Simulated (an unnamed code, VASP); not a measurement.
## GaBSb2: VASP beside the unnamed code

```
B Sb Ga
1.0
     4.06136    0.00000    0.00000
     0.00000    4.06136    0.00000
     0.00000    0.00000    5.91858
B Sb Ga
1 2 1
Direct
  0.00000 0.00000 0.00000
  0.00000 0.50000 0.21476
  0.50000 0.00000 0.78524
  0.50000 0.50000 0.50000
```

Alike in both runs: task single point; functional PBE; k mesh 6 × 6 × 4; occupations fermi-dirac, width 0.02 eV; no spin polarisation.

|  | VASP | unnamed code |
| --- | --- | --- |
| version | VASP 6.6.1 | unnamed code |
| potentials or method | VASP PAW PBE potentials, release 64 (B, Sb, Ga_d) | plane waves, PAW |
| plane-wave cutoff (eV) | 520 | 420 |
| valence electrons in the cell | 26 | 46 |

The unnamed code gave:

```
pressure (GPa)                     : -1.8
rms of the force components (eV/Å) : 0.005
```

Problem. Which values does VASP return?

Solution. Pressure (GPa): -1.6; rms of the force components (eV/Å): 0.011.

VASP's potentials hold 26 valence electrons a cell and the unnamed code's 46, so a difference there can come from the potentials and not from the codes.

Spin-orbit coupling is off throughout.

Cost of the runs:

|  | VASP | unnamed code |
| --- | --- | --- |
| wall time | not given | 3.2 s |
| run on | 1 core | 2 threads |
| processor | Intel Xeon 8259CL | Arm Neoverse V2 |
| launch command | `mpirun -np 1 vasp_std > vasp.out` | `dft run input.yaml --threads 2 --pin off --max-ram 2764MiB --backend cpu --events-out ev --progress --plain --runs-dir out` |

Each run was timed once on a host shared with other jobs, which can slow it. A time includes anything else that the run computed. The unnamed code was a development build.
